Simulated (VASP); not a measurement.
The system is Cu2O.

```
CELL_PARAMETERS angstrom
0.00000 2.54628 2.54628
2.54628 0.00000 2.54628
2.54628 2.54628 0.00000
ATOMIC_POSITIONS crystal
O 0.00000 0.00000 0.00000
Cu 0.25000 0.25000 0.25000
Cu 0.75000 0.75000 0.75000
```

Base run:

```yaml
Program: VASP 6.6.1
Functional: r2SCAN
Potentials_or_basis: VASP PAW PBE potentials, release 64 (O, Cu)
Cutoff: 660 eV
k_mesh: 6 × 6 × 6
Occupations: fermi-dirac, width 0.02 eV
Spin: no spin polarisation
```

Its results: band gap on the k mesh zero (bands 14 and 15 overlap by 0.11 eV); pressure 0.2 GPa.

Task: The run is repeated on the same cell with these changes: functional from r2SCAN to PBE; cutoff from 660 eV to 600 eV. What comes out?

Result: Band gap on the k mesh zero (bands 14 and 15 overlap by 0.11 eV); pressure 6.2 GPa.

Caveats: the PAW data sets were made with another functional, which shifts forces and pressure a little (at least some runs); the cell stands under pressure (at least some runs).

Wall times with 3 atoms in the input: PBE single point, 11 s; r2SCAN single point, 48 s. They ran on one MPI rank of AMD EPYC 9R45 (Zen 5). Launch command: `mpirun -np 1 vasp_std > vasp.out`. Each time covers all that its run computed. The hosts were shared, so the times are rough.
